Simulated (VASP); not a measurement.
Set up this calculation in VASP 6.6.1, as the native input.

- Task: single point
- Functional: PBE
- Potentials or basis: VASP PAW PBE potentials, release 64 (Cd, Te)
- Cutoff: 520 eV
- k mesh: 6 × 6 × 6
- Occupations: fermi-dirac, width 0.02 eV
- Spin: no spin polarisation
- Dipole correction: no
- Further INCAR settings: ALGO = Normal; EDIFF = 1e-06; NBANDS = 16

The structure of CdTe lies in POSCAR:

```
CdTe
1.0
   -0.0109331837      3.2690219309      3.2690219309
    3.2690219309     -0.0109331837      3.2690219309
    3.2690219309      3.2690219309     -0.0109331837
Cd Te
1 1
Direct
   -0.0003364828     -0.0003364828     -0.0003364828
    0.2503364828      0.2503364828      0.2503364828
```

This cell differs from its parent crystal: strain along [111] -0.5%.

The input as run:

INCAR

```
ALGO     = Normal         # electronic algorithm
EDIFF    = 1E-6           # SCF threshold, eV
ENCUT    = 520            # plane-wave cutoff, eV
GGA      = PE             # functional
ISIF     = 2              # what is computed and relaxed
ISMEAR   = -1             # smearing method
LASPH    = True           # aspherical terms in the spheres
LCHARG   = False          # write CHGCAR
LREAL    = False          # projectors in reciprocal space
LWAVE    = False          # write WAVECAR
NBANDS   = 16             # bands
NELM     = 80             # most SCF steps
PREC     = Accurate       # precision mode
SIGMA    = 0.02           # smearing width, eV
```

KPOINTS

```
k-points
0
Gamma
  6 6 6
```

Potentials or basis: VASP PAW PBE potentials, release 64 (Cd, Te).

Run with:

```bash
$ cat potpaw_PBE.64/Cd/POTCAR potpaw_PBE.64/Te/POTCAR > POTCAR
$ mpirun -np 1 vasp_std > vasp.out
```

Results of the run:

```json
{"Pressure": "1.3 GPa", "Band gap on the k mesh": "0.66 eV, direct"}
```

Caveat: the cell differs from its parent crystal (strain along [111] -0.5%); spin-orbit coupling is left out, which moves the levels of the heavy elements.

Run time: 17 s on 1 thread of Intel(R) Xeon(R) Platinum 8559C (Emerald Rapids) (shared host), peak memory 0.22 GiB.
